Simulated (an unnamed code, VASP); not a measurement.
Two plane-wave programs on CuAu

```xyz
2
Lattice="2.8199 0.0000 0.0000 0.0000 2.8199 0.0000 0.0000 0.0000 3.5740" Properties=species:S:1:pos:R:3 pbc="T T T"
Cu    1.4100    1.4100    1.7870
Au    0.0000    0.0000    0.0000
```

Alike in both runs: functional PBEsol; k mesh 16 × 16 × 12; occupations gaussian, width 0.1 eV; no spin polarisation.

The unnamed code relaxed the structure, and its values are those at the end. VASP's run is a single point on that final structure, the one shown.

|  | VASP | unnamed code |
| --- | --- | --- |
| version | VASP 6.6.1 | unnamed code |
| potentials or method | VASP PAW PBE potentials, release 64 (Cu, Au) | scalar-relativistic, plane waves, PAW |
| plane-wave cutoff (eV) | 520 | 420 |
| valence electrons in the cell | 22 | 38 |

|  | VASP | unnamed code | unnamed code less VASP |
| --- | --- | --- | --- |
| gap on the k mesh at the Fermi level (eV) | none | none | - |
| pressure (GPa) | 0.1 | 0.0 | -0.12 |

VASP's potentials were made for PBE, not for PBEsol. A gap of «none» marks a metal or a gap that the smearing closes. VASP's potentials hold 22 valence electrons a cell and the unnamed code's 38, so a difference there can come from the potentials and not from the codes.

Neither program's run includes spin-orbit coupling.

Time and hardware:

|  | unnamed code | VASP |
| --- | --- | --- |
| wall time | 71 s | not given |
| run on | 1 thread | 1 core |
| processor | Arm Neoverse V2 | Intel Xeon 6975P-C (Granite Rapids) |
| launch command | `dft run input.yaml --threads 1 --pin off --max-ram 2560MiB --backend cpu --events-out ev --progress --plain --runs-dir out` | `mpirun -np 1 vasp_std > vasp.out` |

Each run was timed once on a shared host, so it is rough. The unnamed code's time covers its whole relaxation, of 6 steps. The unnamed code was a development build.
